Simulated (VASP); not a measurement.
Set up this calculation in VASP 6.6.1, as the native input.

```
Task                   : single point
Functional             : PBEsol
Potentials or basis    : VASP PAW PBE potentials, release 64 (Ni, Al, F)
Cutoff                 : 520 eV
k mesh                 : 10 × 10 × 1
Occupations            : gaussian, width 0.1 eV
Spin                   : no spin polarisation
Dipole correction      : yes
Further INCAR settings : ALGO = Normal; EDIFF = 1e-06; NBANDS = 32
```

The structure of Al3Ni3F lies in POSCAR:

```
Al3Ni3F
1.0
    2.8621655562      0.0000000000      0.0000000000
    0.0000000000      2.8621655562      0.0000000000
    0.0000000000      0.0000000000     26.1554138905
Ni Al F
3 3 1
Direct
    0.5000000000      0.5000000000      0.3249805198
    0.5000000000      0.5000000000      0.4344097021
    0.5000000000      0.5000000000      0.5421711610
    0.0000000000      0.0000000000      0.3796951109
    0.0000000000      0.0000000000      0.4879740466
    0.0000000000      0.0000000000      0.5988168731
    0.0000000000      0.5000000000      0.6465158143
```

The input as run:

INCAR

```
PREC = Accurate ; ENCUT = 520
EDIFF = 1E-6 ; ISMEAR = 0
SIGMA = 0.1 ; LREAL = F
LASPH = T ; NELM = 60
ALGO = Normal ; ISIF = 2
LWAVE = F ; LCHARG = F
LDIPOL = T ; IDIPOL = 3
DIPOL = 0.5 0.5 0.488 ; GGA = PS
NBANDS = 32
```

KPOINTS

```
regular mesh
0
Gamma
  10 10 1
```

Potentials or basis: VASP PAW PBE potentials, release 64 (Ni, Al, F).

Command:

```bash
$ cat potpaw_PBE.64/Ni/POTCAR potpaw_PBE.64/Al/POTCAR potpaw_PBE.64/F/POTCAR > POTCAR
$ mpirun -np 1 vasp_std > vasp.out
```

Results of the run:

```yaml
Largest_force: 1.082 eV/Å
Band_gap_on_the_k_mesh: zero (band 23 reaches 0.96 eV, above the bottom of band 24 at -0.29 eV)
```

Caveat: the PAW data sets were made with another functional, which shifts forces and pressure a little; the run has no spin polarisation.

It took 13 min on 1 thread of Intel Xeon 8259CL, with other jobs on the host, peak memory 0.47 GiB.
